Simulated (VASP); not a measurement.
# NbTe (Imm2) in VASP: further runs

The runs below take NbTe through single point, with PBE.

All numbers are computed with VASP 6.6.1; they aren't measurements. Logs are shortened: lines on timing, memory, paths and dates and some standing lists are left out, and cuts for length are marked.

## Step 1: The cell of the first run

It takes space group Imm2 (No. 44, orthorhombic). Conventional cell: a = 4.504 Å, b = 4.504 Å, c = 6.369 Å, α = 90.00°, β = 90.00°, γ = 90.00°. Within 3.6 Å of Nb (site symmetry mm2) lie 4 Te at 2.75 to 2.77 Å. Within 3.6 Å of Te (site symmetry mm2) lie 4 Nb at 2.75 to 2.77 Å.

## Step 2: Single point, PBE, collinear spin (atom 1 (Nb) moved 0.02 Å along z)

The input, INCAR:

```
  PREC = Accurate
  ENCUT = 520
  EDIFF = 1E-6
  ISMEAR = 0
  SIGMA = 0.05
  LREAL = False
  LASPH = True
  NELM = 150
  ALGO = Normal
  ISIF = 2
  LWAVE = False
  LCHARG = False
  ISPIN = 2
  MAGMOM = 1.66 0
  LORBIT = 11
  LMAXMIX = 4
  GGA = PE
  NBANDS = 20
```

The input, KPOINTS:

```
Automatic mesh
0
Gamma
  10 10 10
```

The input, POSCAR:

```
NbTe
1.0
    0.0000000000      3.1846619175      3.1846619175
    3.1846619175      0.0000000000      3.1846619175
    3.1846619175      3.1846619175      0.0000000000
Nb Te
1 1
Direct
    0.0031400507      0.0031400507     -0.0031400507
    0.2500000000      0.2500000000      0.2500000000
```

Potentials or basis: VASP PAW PBE potentials, release 64 (Nb_sv, Te).

Run with:

```sh
$ cat potpaw_PBE.64/Nb_sv/POTCAR potpaw_PBE.64/Te/POTCAR > POTCAR
$ mpirun -np 1 vasp_std > vasp.out
```

OUTCAR:

```text
PREC = Accurate
   ENCUT = 520
   EDIFF = 1E-6
   ISMEAR = 0
   LREAL = False
   LASPH = True
   NELM = 150
   ISIF = 2
   ISPIN = 2
   LORBIT = 11
   GGA = PE

 ion  position               nearest neighbor table
   1  0.003  0.003  0.997-   2 2.75   2 2.75   2 2.77   2 2.77
   2  0.250  0.250  0.250-   1 2.75   1 2.75   1 2.77   1 2.77

  LATTYP: Found a face centered cubic cell.
 ALAT       =     6.3693238350

  Lattice vectors:

 A1 = (   0.0000000000,   3.1846619175,   3.1846619175)
 A2 = (   3.1846619175,   0.0000000000,   3.1846619175)
 A3 = (   3.1846619175,   3.1846619175,   0.0000000000)

Analysis of symmetry for initial positions (statically):
=====================================================================
 Subroutine PRICEL returns:
 Original cell was already a primitive cell.

 Routine SETGRP: Setting up the symmetry group for a
 face centered cubic supercell.

 Subroutine GETGRP returns: Found  4 space group operations
 (whereof  4 operations were pure point group operations)
 out of a pool of 48 trial point group operations.

The static configuration has the point symmetry C_2v.

Analysis of symmetry for dynamics (positions and initial velocities):
=====================================================================
 Subroutine PRICEL returns:
 Original cell was already a primitive cell.

 Routine SETGRP: Setting up the symmetry group for a
 face centered cubic supercell.

 Subroutine GETGRP returns: Found  4 space group operations
 (whereof  4 operations were pure point group operations)
 out of a pool of 48 trial point group operations.

The dynamic configuration has the point symmetry C_2v.

Analysis of structural, dynamic, and magnetic symmetry:
=====================================================================
 Subroutine PRICEL returns:
 Original cell was already a primitive cell.

 Routine SETGRP: Setting up the symmetry group for a
 face centered cubic supercell.

 Subroutine GETGRP returns: Found  4 space group operations
 (whereof  4 operations were pure point group operations)
 out of a pool of 48 trial point group operations.

The overall configuration has the point symmetry C_2v.

 Subroutine INISYM returns: Found  4 space group operations
 (whereof  4 operations are pure point group operations),
 and found     1 'primitive' translations

----------------------------------------------------------------------------------------

                                     Primitive cell

  volume of cell :      64.5981
[... 112 lines left out ...]
  Thomas-Fermi vector in A             =   2.224916
   LORBIT       =     11    0 simple, 1 ext, 2 COOP (PROOUT), +10 PAW based schemes
   GGA     = PE    functional components
   LHFCALC =     F    Hartree Fock is set to
   AEXX    =    0.0000 exact exchange contribution
   IVDW    =     0    specifies the selected vdW correction
   LEPSILON=     F    determine dielectric tensor
   LRPA    =     F    only Hartree local field effects (RPA)
 spin polarized calculation
 Gauss-broadening in eV      SIGMA  =   0.05
  energy-cutoff  :      520.00
  volume of cell :       64.60
 maximum number of plane-waves:      1807
 NGX is ok and might be reduce to    36
   NGX = 17   NGY = 17   NGZ = 17

 number of electron      19.0000000 magnetization       2.2111630

 Free energy of the ion-electron system (eV)
  ---------------------------------------------------
  ext. energy  EPLUGINS =         0.00000000
  ---------------------------------------------------
  free energy    TOTEN  =       -12.29716962 eV

  energy without entropy =      -12.29492931  energy(sigma->0) =      -12.29604947

 E-fermi :   6.0248     XC(G=0):  -9.1444

 val. band max:        6.0227966450   @ k =   0.1000  -0.3000   0.3000
 cond. band min:       6.0252544317   @ k =   0.3000   0.1000  -0.2000
 fundamental gap:      0.0024577867
 Fermi energy:         6.0248068265

 spin component 1

 k-point     1 :       0.0000    0.0000    0.0000
  band No.  band energies     occupation
      1     -49.6032      1.00000
      2     -25.7827      1.00000
      3     -25.7820      1.00000
      4     -25.7815      1.00000
      5      -6.2677      1.00000
      6       2.1614      1.00000
[... 541 lines left out ...]
     19      16.0108      0.00000
     20      16.4180      0.00000

 [... further k-points ...]

 spin component 2

 k-point     1 :       0.0000    0.0000    0.0000
  band No.  band energies     occupation
      1     -48.5536      1.00000
      2     -24.5847      1.00000
      3     -24.5758      1.00000
      4     -24.5672      1.00000
      5      -6.1828      1.00000
      6       2.5782      1.00000
[... 541 lines left out ...]
     19      16.6388      0.00000
     20      16.9238      0.00000

 [... further k-points ...]

------------------------ aborting loop because EDIFF is reached ----------------------------------------

  FORCE on cell =-STRESS in cart. coord.  units (eV):
  Direction    XX          YY          ZZ          XY          YZ          ZX
  --------------------------------------------------------------------------------------
  -------------------------------------------------------------------------------------
  Total       -0.0316188     -0.0316188     -0.0371239      0.2298390      0.0000000      0.0000000
  in kB       -0.7842164     -0.7842164     -0.9207554      5.7005169      0.0000000      0.0000000
  external PRESSURE =      -0.8297294 kB  Pullay stress =       0.0000000 kB

 VOLUME and BASIS-vectors are now :
 -----------------------------------------------------------------------------
  energy-cutoff  :      520.00
  volume of cell :       64.60
      direct lattice vectors                 reciprocal lattice vectors
     0.000000000  3.184661918  3.184661918    -0.157002537  0.157002537  0.157002537
     3.184661918  0.000000000  3.184661918     0.157002537 -0.157002537  0.157002537
     3.184661918  3.184661918  0.000000000     0.157002537  0.157002537 -0.157002537

 POSITION                                       TOTAL-FORCE (eV/Angst)
 -----------------------------------------------------------------------------------
      3.18466      3.18466      0.02000         0.000000      0.000000     -0.158576
      1.59233      1.59233      1.59233        -0.000000     -0.000000      0.158576
 -----------------------------------------------------------------------------------
    total drift:                                0.000000      0.000000      0.000022

  FREE ENERGIE OF THE ION-ELECTRON SYSTEM (eV)
  ---------------------------------------------------
  free  energy   TOTEN  =       -12.2971696222 eV

  energy  without entropy=      -12.2949293091  energy(sigma->0) =      -12.29604947

 total charge

# of ion       s       p       d       tot
------------------------------------------
    1        2.142   5.947   2.584  10.673
    2        1.332   2.094   0.073   3.499
--------------------------------------------------
tot          3.474   8.041   2.658  14.172

 magnetization (x)

# of ion       s       p       d       tot
------------------------------------------
    1        0.031   0.012   1.551   1.594
    2       -0.013  -0.083   0.043  -0.053
--------------------------------------------------
tot          0.018  -0.071   1.594   1.540
```

stdout:

```text
POSCAR found type information on POSCAR NbTe
 POSCAR found :  2 types and       2 ions
 scaLAPACK will be used
 LDA part: xc-table for (Slater+PW92), standard interpolation
 POSCAR, INCAR and KPOINTS ok, starting setup
 FFT: planning ... GRIDC
 FFT: planning ... GRID_SOFT
 FFT: planning ... GRID
 WAVECAR not read
 entering main loop
```

Wall time 4.4 min (1 thread of Intel Xeon Platinum 8488C (Sapphire Rapids), shared host); peak memory 0.49 GiB.

What came out:

```
Free energy                                           : -12.2972 eV
Pressure                                              : -0.1 GPa
Largest force                                         : 0.159 eV/Å
Net moment                                            : 2.21 μB per cell
Site moments                                          : Nb +1.59; Te -0.05 μB
Valence electrons inside the program's atomic spheres : Nb 10.67; Te 3.50
```

Forces on the atoms (eV/Å):
```
Nb   0.000  0.000 -0.159
Te   0.000  0.000  0.159
```

Caveat: the cell differs from its parent crystal (atom 1 (Nb) moved 0.02 Å along z); spin-orbit coupling is left out, which moves the levels of the heavy elements.

## Step 3: Single point, PBE, collinear spin

The input, INCAR:

```
PREC = Accurate ; ENCUT = 520
EDIFF = 1E-7 ; ISMEAR = 0
SIGMA = 0.05 ; LREAL = F
LASPH = T ; NELM = 150
ALGO = Normal ; ISIF = 2
LWAVE = F ; LCHARG = F
ISPIN = 2 ; MAGMOM = 1.66 0
LORBIT = 11 ; LMAXMIX = 4
GGA = PE ; NBANDS = 20
```

The input, KPOINTS:

```
regular mesh
0
Gamma
  10 10 10
```

The input, POSCAR:

```
NbTe
1.0
   -0.0318466192      3.1846619175      3.1846619175
    3.1528152983      0.0000000000      3.1528152983
    3.1846619175      3.1846619175     -0.0318466192
Nb Te
1 1
Direct
    0.0000000000      0.0000000000      0.0000000000
    0.2500000000      0.2500000000      0.2500000000
```

Potentials or basis: VASP PAW PBE potentials, release 64 (Nb_sv, Te).

Run with:

```sh
$ cat potpaw_PBE.64/Nb_sv/POTCAR potpaw_PBE.64/Te/POTCAR > POTCAR
$ mpirun -np 1 vasp_std > vasp.out
```

OUTCAR:

```text
PREC = Accurate
   ENCUT = 520
   EDIFF = 1E-7
   ISMEAR = 0
   LREAL = F
   LASPH = T
   NELM = 150
   ISIF = 2
   ISPIN = 2
   LORBIT = 11
   GGA = PE

 ion  position               nearest neighbor table
   1  0.000  0.000  0.000-   2 2.74   2 2.74   2 2.78   2 2.78
   2  0.250  0.250  0.250-   1 2.74   1 2.74   1 2.78   1 2.78

  LATTYP: Found a body centered orthorhombic cell.
 ALAT       =     4.4587541545
 B/A-ratio  =     1.0202020202
 C/A-ratio  =     1.4284985479

  Lattice vectors:

 A1 = (   3.1846619175,  -3.1846619175,  -0.0318466192)
 A2 = (  -3.1846619175,  -3.1846619175,   0.0318466192)
 A3 = (   0.0318466192,   3.1846619175,  -3.1846619175)

Analysis of symmetry for initial positions (statically):
=====================================================================
 Subroutine PRICEL returns:
 Original cell was already a primitive cell.

 Routine SETGRP: Setting up the symmetry group for a
 body centered orthorhombic supercell.

 Subroutine GETGRP returns: Found  4 space group operations
 (whereof  4 operations were pure point group operations)
 out of a pool of  8 trial point group operations.

The static configuration has the point symmetry C_2v.

Analysis of symmetry for dynamics (positions and initial velocities):
=====================================================================
 Subroutine PRICEL returns:
 Original cell was already a primitive cell.

 Routine SETGRP: Setting up the symmetry group for a
 body centered orthorhombic supercell.

 Subroutine GETGRP returns: Found  4 space group operations
 (whereof  4 operations were pure point group operations)
 out of a pool of  8 trial point group operations.

The dynamic configuration has the point symmetry C_2v.

Analysis of structural, dynamic, and magnetic symmetry:
=====================================================================
 Subroutine PRICEL returns:
 Original cell was already a primitive cell.

 Routine SETGRP: Setting up the symmetry group for a
 body centered orthorhombic supercell.

 Subroutine GETGRP returns: Found  4 space group operations
 (whereof  4 operations were pure point group operations)
 out of a pool of  8 trial point group operations.

The overall configuration has the point symmetry C_2v.

 Subroutine INISYM returns: Found  4 space group operations
 (whereof  4 operations are pure point group operations),
 and found     1 'primitive' translations

----------------------------------------------------------------------------------------

                                     Primitive cell

  volume of cell :      64.5917

  direct lattice vectors                    reciprocal lattice vectors
    -0.031846619  3.184661918  3.184661918    -0.155448056  0.157002537  0.155448056
     3.152815298  0.000000000  3.152815298     0.158588421 -0.157002537  0.158588421
     3.184661918  3.184661918 -0.031846619     0.155448056  0.157002537 -0.155448056

  length of vectors
     4.503904669  4.458754155  4.503904669     0.270144393  0.273770654  0.270144393

  position of ions in fractional coordinates (direct lattice)
[... 68 lines left out ...]
   NGXF,Y,Z  is equivalent  to a cutoff of  26.58, 26.85, 26.58 a.u.
 SYSTEM =  unknown system
   PREC   = accura    normal or accurate (medium, high low for compatibility)
   ISTART =      0    job   : 0-new  1-cont  2-samecut
   ICHARG =      2    charge: 1-file 2-atom 10-const
   ISPIN  =      2    spin polarized calculation?
   LNONCOLLINEAR =      F non collinear calculations
   LSORBIT =      F    spin-orbit coupling
   LASPH  =      T    aspherical Exc in radial PAW
   ENCUT  =  520.0 eV  38.22 Ry    6.18 a.u.   8.37  8.29  8.37*2*pi/ulx,y,z
   NELM   =    150;   NELMIN=  2; NELMDL= -5     # of ELM steps
   EDIFF  = 0.1E-06   stopping-criterion for ELM
   LREAL  =      F    real-space projection
   EDIFFG = 0.1E-05   stopping-criterion for IOM
   NSW    =      0    number of steps for IOM
   IBRION =     -1    ionic relax: 0-MD 1-quasi-New 2-CG
   NFREE  =      0    steps in history (QN), initial steepest desc. (CG)
   ISIF   =      2    stress and relaxation
   ISYM   =      2    0-nonsym 1-usesym 2-fastsym
   POTIM  = 0.5000    time-step for ionic-motion
   TEBEG  =    0.0;   TEEND  =   0.0 temperature during run
   PSTRESS=    0.0 pullay stress
   NELECT =      19.0000    total number of electrons
   NUPDOWN=      -1.0000    fix difference up-down
   EMIN   =  10.00;   EMAX   =-10.00  energy-range for DOS
   EFERMI =   0.00;   METHOD = LEGACY
   ISMEAR =     0;   SIGMA  =   0.05  broadening in eV -4-tet -1-fermi 0-gaus
   EFERMI_NEDOS =   21; number of points for ismear=-14 and -15
   IALGO  =     38    algorithm
   IMIX   =      4    mixing-type and parameters
     AMIX     =   0.40;   BMIX     =  1.00
     AMIX_MAG =   1.60;   BMIX_MAG =  1.00
  volume/ion in A,a.u.               =      32.30       217.94
  Fermi-wavevector in a.u.,A,eV,Ry     =   1.088764  2.057466 16.128449  1.185408
  Thomas-Fermi vector in A             =   2.224953
   LORBIT       =     11    0 simple, 1 ext, 2 COOP (PROOUT), +10 PAW based schemes
   GGA     = PE    functional components
   LHFCALC =     F    Hartree Fock is set to
   AEXX    =    0.0000 exact exchange contribution
   IVDW    =     0    specifies the selected vdW correction
   LEPSILON=     F    determine dielectric tensor
   LRPA    =     F    only Hartree local field effects (RPA)
 spin polarized calculation
 Gauss-broadening in eV      SIGMA  =   0.05
  energy-cutoff  :      520.00
  volume of cell :       64.59
 maximum number of plane-waves:      1767
 NGX is ok and might be reduce to    36
   NGX = 17   NGY = 17   NGZ = 17

 number of electron      19.0000000 magnetization       2.2112164

 Free energy of the ion-electron system (eV)
  ---------------------------------------------------
  ext. energy  EPLUGINS =         0.00000000
  ---------------------------------------------------
  free energy    TOTEN  =       -12.29480422 eV

  energy without entropy =      -12.29237133  energy(sigma->0) =      -12.29358777

 E-fermi :   6.0256     XC(G=0):  -9.1445

 val. band max:        6.0251169337   @ k =   0.4000  -0.2000   0.1000
 cond. band min:       6.0259558071   @ k =  -0.3000   0.0000   0.2000
 fundamental gap:      0.0008388734
 Fermi energy:         6.0256233981

 spin component 1

 k-point     1 :       0.0000    0.0000    0.0000
  band No.  band energies     occupation
      1     -49.6016      1.00000
      2     -25.7829      1.00000
      3     -25.7808      1.00000
      4     -25.7782      1.00000
      5      -6.2670      1.00000
      6       2.1647      1.00000
[... 541 lines left out ...]
     19      15.8068      0.00000
     20      17.1470      0.00000

 [... further k-points ...]

 spin component 2

 k-point     1 :       0.0000    0.0000    0.0000
  band No.  band energies     occupation
      1     -48.5521      1.00000
      2     -24.5751      1.00000
      3     -24.5747      1.00000
      4     -24.5735      1.00000
      5      -6.1820      1.00000
      6       2.5817      1.00000
[... 541 lines left out ...]
     19      16.2309      0.00000
     20      17.6626      0.00000

 [... further k-points ...]

------------------------ aborting loop because EDIFF is reached ----------------------------------------

  FORCE on cell =-STRESS in cart. coord.  units (eV):
  Direction    XX          YY          ZZ          XY          YZ          ZX
  --------------------------------------------------------------------------------------
  -------------------------------------------------------------------------------------
  Total       -0.0280943     -0.0228332     -0.0280943      0.0000000      0.0000000      0.3943212
  in kB       -0.6968718     -0.5663711     -0.6968718      0.0000000      0.0000000      9.7810206
  external PRESSURE =      -0.6533715 kB  Pullay stress =       0.0000000 kB

 VOLUME and BASIS-vectors are now :
 -----------------------------------------------------------------------------
  energy-cutoff  :      520.00
  volume of cell :       64.59
      direct lattice vectors                 reciprocal lattice vectors
    -0.031846619  3.184661918  3.184661918    -0.155448056  0.157002537  0.155448056
     3.152815298  0.000000000  3.152815298     0.158588421 -0.157002537  0.158588421
     3.184661918  3.184661918 -0.031846619     0.155448056  0.157002537 -0.155448056

 POSITION                                       TOTAL-FORCE (eV/Angst)
 -----------------------------------------------------------------------------------
      0.00000      0.00000      0.00000         0.000000     -0.229457      0.000000
      1.57641      1.59233      1.57641         0.000000      0.229457     -0.000000
 -----------------------------------------------------------------------------------
    total drift:                                0.000000     -0.000657      0.000000

  FREE ENERGIE OF THE ION-ELECTRON SYSTEM (eV)
  ---------------------------------------------------
  free  energy   TOTEN  =       -12.2948042161 eV

  energy  without entropy=      -12.2923713253  energy(sigma->0) =      -12.29358777

 total charge

# of ion       s       p       d       tot
------------------------------------------
    1        2.142   5.947   2.584  10.674
    2        1.332   2.094   0.074   3.499
--------------------------------------------------
tot          3.474   8.041   2.658  14.173

 magnetization (x)

# of ion       s       p       d       tot
------------------------------------------
    1        0.031   0.012   1.551   1.594
    2       -0.013  -0.083   0.043  -0.053
--------------------------------------------------
tot          0.018  -0.071   1.593   1.540
```

It took 6.6 min on 1 thread of Intel Xeon 6975P-C (Granite Rapids), shared host; peak memory 0.49 GiB.

Results:

| Item | Value |
| --- | --- |
| Free energy | -12.2948 eV |
| Pressure | -0.1 GPa |
| Largest force | 0.229 eV/Å |
| Net moment | 2.21 μB per cell |
| Site moments | Nb +1.59; Te -0.05 μB |
| Valence electrons inside the program's atomic spheres | Nb 10.67; Te 3.50 |

Forces on the atoms (eV/Å):
```
Nb   0.000 -0.229  0.000
Te   0.000  0.229  0.000
```

Levels at points of the mesh, in eV from the Fermi level:
Spin up:
```
           k point  band 8  band 9  band 10  band 11  band 12  band 13  band 14  band 15
(0.00, 0.00, 0.00)   -3.82   -0.78    -0.78     1.11     3.57     3.59     3.62     5.27
(0.50, 0.00, 0.00)   -3.59   -0.55    -0.52    -0.21     1.74     1.82     2.97     6.78
(0.00, 0.50, 0.00)   -3.59   -0.53    -0.51    -0.22     1.65     1.73     2.91     6.71
(0.50, 0.50, 0.00)   -3.15   -1.19    -0.50    -0.32     0.43     0.43     4.58     5.36
(0.50, 0.00, 0.50)   -3.14   -1.19    -0.49    -0.32     0.37     0.50     4.56     5.37
```
Spin down:
```
           k point  band 6  band 7  band 8  band 9  band 10  band 11
(0.00, 0.00, 0.00)   -3.44   -3.43   -3.40    0.93     0.94     1.62
(0.50, 0.00, 0.00)   -4.49   -3.17   -3.15    0.76     1.07     1.11
(0.00, 0.50, 0.00)   -4.47   -3.18   -3.16    0.73     1.08     1.11
(0.50, 0.50, 0.00)   -4.65   -2.89   -2.89   -0.45     0.96     1.38
(0.50, 0.00, 0.50)   -4.65   -2.91   -2.86   -0.45     0.96     1.34
```

Caveat: spin-orbit coupling is left out, which moves the levels of the heavy elements.
